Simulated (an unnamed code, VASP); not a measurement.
# Mg: VASP beside the unnamed code

```
Mg
1.0
     1.58200    0.91337    7.64820
    -1.58200    0.91337    7.64820
     0.00000   -1.82674    7.64820
Mg
3
Cartesian
  0.0000 0.0000 17.8524
  0.0000 0.0000 5.0922
  0.0000 0.0000 0.0000
```

Alike in both runs: task single point; functional PBE; k mesh 10 × 10 × 10; occupations fermi-dirac, width 0.05 eV; no spin polarisation.

|  | VASP | unnamed code |
| --- | --- | --- |
| version | VASP 6.6.1 | unnamed code |
| potentials or method | VASP PAW PBE potentials, release 64 (Mg) | unnamed-code PAW |
| plane-wave cutoff (eV) | 520 | 420 |
| valence electrons in the cell | 6 | 30 |

|  | VASP | unnamed code | unnamed code less VASP |
| --- | --- | --- | --- |
| gap on the k mesh at the Fermi level (eV) | none | none | - |
| pressure (GPa) | 1.5 | 1.6 | +0.12 |
| traceless stress, the component that is largest in VASP (GPa) | 0.98 | 0.98 | +0.001 |
| rms of the force components (eV/Å) | 0.009 | 0.009 | -0.0001 |

Atom by atom the forces differ by 0.000 eV/Å (rms over components). A gap of «none» marks a metal or a gap that the smearing closes. VASP's potentials hold 6 valence electrons a cell and the unnamed code's 30, so a difference there can come from the potentials and not from the codes.

Time and hardware:

- unnamed code: 4.3 s of wall time on 2 threads of an Arm Neoverse V1, started by `dft run input.yaml --threads 2 --pin off --max-ram 5120MiB --backend cpu --events-out ev --progress --plain --runs-dir out`.

Each time is that of a single run on a shared host, so it is rough. A run may also have computed things that aren't shown. The unnamed code was a development build. These times show the scale of the cost.
